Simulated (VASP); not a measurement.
Set up this calculation in VASP 6.6.1, as the native input.

```yaml
Task: single point
Functional: PBEsol
Dispersion: D3(BJ)
Potentials_or_basis: VASP PAW PBE potentials, release 64 (V_sv)
Cutoff: 500 eV
k_mesh: 14 × 14 × 14
Occupations: fermi-dirac, width 0.08 eV
Spin: no spin polarisation
Dipole_correction: no
Further_INCAR_settings: ALGO = Normal; EDIFF = 1e-06; NBANDS = 20
```

The structure of V lies in POSCAR:

```
V
1.0
    0.0000000000      2.4582703049      2.4582703049
    2.4582703049      0.0000000000      2.4582703049
    2.4582703049      2.4582703049      0.0000000000
V
2
Direct
   -0.1250000000     -0.1250000000     -0.1250000000
    0.1250000000      0.1250000000      0.1250000000
```

This isn't the form of V at room conditions, which is bcc.

These files were run (other wordings do the same):

INCAR

```
SYSTEM = V
  PREC = Accurate
  ENCUT = 500
  EDIFF = 1E-6
  ISMEAR = -1
  SIGMA = 0.08
  LREAL = .FALSE.
  LASPH = .TRUE.
  NELM = 120
  ALGO = Normal
  ISIF = 2
  LWAVE = .FALSE.
  LCHARG = .FALSE.
  GGA = PS
  IVDW = 12
  NBANDS = 20
  GGA_COMPAT = .FALSE.
```

KPOINTS

```
regular mesh
0
G
  14 14 14
  0 0 0
```

Potentials or basis: VASP PAW PBE potentials, release 64 (V_sv).

Run with:

```bash
$ cat potpaw_PBE.64/V_sv/POTCAR > POTCAR
$ mpirun -np 1 vasp_std > vasp.out
```

Results of the run:

| Quantity | Value |
| --- | --- |
| Pressure | 11.2 GPa |
| Band gap on the k mesh | zero (bands 13 and 14 overlap by 1.78 eV) |
| Dispersion energy per atom | -0.596 eV |

Caveat: the cell stands under pressure; the PAW data sets were made with another functional, which shifts forces and pressure a little.

Wall time 57 s on 1 thread of Intel Xeon 8481C, with other jobs on the host, peak memory 0.19 GiB.
